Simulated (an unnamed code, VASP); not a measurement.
# MgO in VASP and in the unnamed code

INCAR

```
SYSTEM = MgO
ALGO     = Normal         ! electronic algorithm
EDIFF    = 1E-6           ! SCF threshold, eV
ENCUT    = 600            ! plane-wave cutoff, eV
GGA_COMPAT= .FALSE.      
ISIF     = 2              ! what is computed and relaxed
ISMEAR   = 0              ! smearing method
LASPH    = .TRUE.         ! aspherical terms in the spheres
LCHARG   = .TRUE.         ! write CHGCAR
LELF     = .TRUE.         ! ELF
LREAL    = .FALSE.        ! projectors in reciprocal space
LVHAR    = .TRUE.       
LWAVE    = .FALSE.        ! write WAVECAR
NBANDS   = 11             ! bands
NELM     = 120            ! most SCF steps
PREC     = Accurate       ! precision mode
SIGMA    = 0.02           ! smearing width, eV
```

KPOINTS

```
k-points
0
G
  10 10 10
  0 0 0
```

File POSCAR:

```
MgO
1.0
    0.0000000000      2.1211468107      2.1211468107
    2.1211468107      0.0000000000      2.1211468107
    2.1211468107      2.1211468107      0.0000000000
Mg O
1 1
Direct
    0.0000000000      0.0000000000      0.0000000000
    0.5000000000      0.5000000000      0.5000000000
```

Input for the unnamed code:

```yaml
crystal:
  lattice:
    - [0.0, 2.1211468107, 2.1211468107]
    - [2.1211468107, 0.0, 2.1211468107]
    - [2.1211468107, 2.1211468107, 0.0]
  atoms:
    - { symbol: Mg, position: [0.0, 0.0, 0.0] }
    - { symbol: O, position: [0.5, 0.5, 0.5] }
basis:
  ecutwfc: 420
kpoints:
  mp_grid: { grid: [10, 10, 10] }
hamiltonian:
  xc: lda
  pseudopotentials: { kind: paw, paw: { folder: soft_1 } }
scf:
  occupations: { method: gaussian, width: 0.02 }
output:
  forces: true
  stress: true
  eigenvalues: true
```

Alike in both runs: task single point; functional LDA; k mesh 10 × 10 × 10; occupations gaussian, width 0.02 eV; no spin polarisation.

|  | VASP | unnamed code |
| --- | --- | --- |
| version | VASP 6.6.1 | unnamed code |
| potentials or method | VASP PAW LDA potentials, release 64 (Mg, O), cutoff 600 eV | scalar-relativistic, plane waves, PAW |
| valence electrons in the cell | 8 | 16 |

```tsv
	VASP	unnamed code	unnamed code less VASP
gap on the k mesh at the Fermi level (eV)	4.45	4.46	+0.005
least direct gap on the mesh (eV)	4.45	4.46	+0.005
pressure (GPa)	-11.0	-8.9	+2.07
```

LDA's correlation is that of Perdew and Zunger in VASP and of Perdew and Wang (1992) in the unnamed code. VASP's potentials hold 8 valence electrons a cell and the unnamed code's 16, so a difference there can come from the potentials and not from the codes.

Run times:

|  | VASP | unnamed code |
| --- | --- | --- |
| wall time | not given | 0.22 s |
| run on | 1 core | 4 threads |
| processor | Intel Xeon 6975P-C (Granite Rapids) | Intel Xeon 6975P-C (Granite Rapids) |
| launch command | `mpirun -np 1 vasp_std > vasp.out` | `dft run input.yaml --threads 4 --pin off --max-ram 10240MiB --backend cpu --events-out ev --progress --plain --runs-dir out` |

Each run was timed once on a host shared with other jobs, which can slow it. A time includes anything else that the run computed. The unnamed code was a development build.
